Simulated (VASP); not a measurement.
Set up this calculation in VASP 6.6.1, as the native input.

```
Task                               : single point
Functional                         : PBE-based screened hybrid with 25 % exact exchange
Potentials or basis                : VASP PAW PBE potentials, release 64 (Al, Cl)
Cutoff                             : 400 eV
k mesh                             : 4 × 4 × 4
Occupations                        : fermi-dirac, width 0.05 eV
Spin                               : no spin polarisation
Dipole correction                  : no
Grid for exact exchange (PRECFOCK) : Normal
Share of exact exchange            : 0.25
Further INCAR settings             : ALGO = Normal; EDIFF = 1e-06; NBANDS = 12
Screening parameter                : 0.3 1/Å
```

The system is AlCl.

```xyz
2
Lattice="0.0000 3.0640 3.0640 3.0640 0.0000 3.0640 3.0640 3.0640 0.0000" Properties=species:S:1:pos:R:3 pbc="T T T"
Al    3.0640    3.0640    3.0640
Cl    0.0000    0.0000    0.0000
```

One way to write it, as run:

POSCAR

```
AlCl
1.0
    0.0000000000      3.0639538575      3.0639538575
    3.0639538575      0.0000000000      3.0639538575
    3.0639538575      3.0639538575      0.0000000000
Al Cl
1 1
Direct
    0.5000000000      0.5000000000      0.5000000000
    0.0000000000      0.0000000000      0.0000000000
```

INCAR.step1

```
PREC     = Accurate       # precision mode
ENCUT    = 400            # plane-wave cutoff, eV
EDIFF    = 1E-5           # SCF threshold, eV
ISMEAR   = -1             # smearing method
SIGMA    = 0.05           # smearing width, eV
LREAL    = False          # projectors in reciprocal space
LASPH    = True           # aspherical terms in the spheres
NELM     = 120            # most SCF steps
ALGO     = Normal         # electronic algorithm
ISIF     = 2              # what is computed and relaxed
LWAVE    = True           # write WAVECAR
LCHARG   = False          # write CHGCAR
NBANDS   = 12             # bands
GGA      = PE             # functional
GGA_COMPAT= False
```

INCAR.step2

```
PREC     = Accurate       # precision mode
ENCUT    = 400            # plane-wave cutoff, eV
EDIFF    = 1E-6           # SCF threshold, eV
ISMEAR   = -1             # smearing method
SIGMA    = 0.05           # smearing width, eV
LREAL    = False          # projectors in reciprocal space
LASPH    = True           # aspherical terms in the spheres
NELM     = 120            # most SCF steps
ALGO     = Normal         # electronic algorithm
ISIF     = 2              # what is computed and relaxed
LWAVE    = False          # write WAVECAR
LCHARG   = False          # write CHGCAR
GGA      = PE             # functional
LHFCALC  = True           # exact exchange
AEXX     = 0.25           # exact-exchange fraction
HFSCREEN = 0.3            # screening, 1/A
PRECFOCK = Normal       
NBANDS   = 12             # bands
ISTART   = 1            
GGA_COMPAT= False
```

KPOINTS

```
Automatic mesh
0
Gamma
  4 4 4
```

Potentials or basis: VASP PAW PBE potentials, release 64 (Al, Cl).

The run is started by

```sh
$ cat potpaw_PBE.64/Al/POTCAR potpaw_PBE.64/Cl/POTCAR > POTCAR
$ cp INCAR.step1 INCAR
$ mpirun -np 1 vasp_std > vasp.out
$ cp INCAR.step2 INCAR
$ mpirun -np 1 vasp_std > vasp.out
```

Results of the run:

```
Pressure               : -0.1 GPa
Band gap on the k mesh : 1.18 eV
```

Caveat: the k points lie up to 0.44 Å⁻¹ apart; the PAW data sets were made with another functional, which shifts forces and pressure a little.

It took 2.6 min on 1 thread of Intel Xeon 8481C (shared host), peak memory 0.25 GiB.
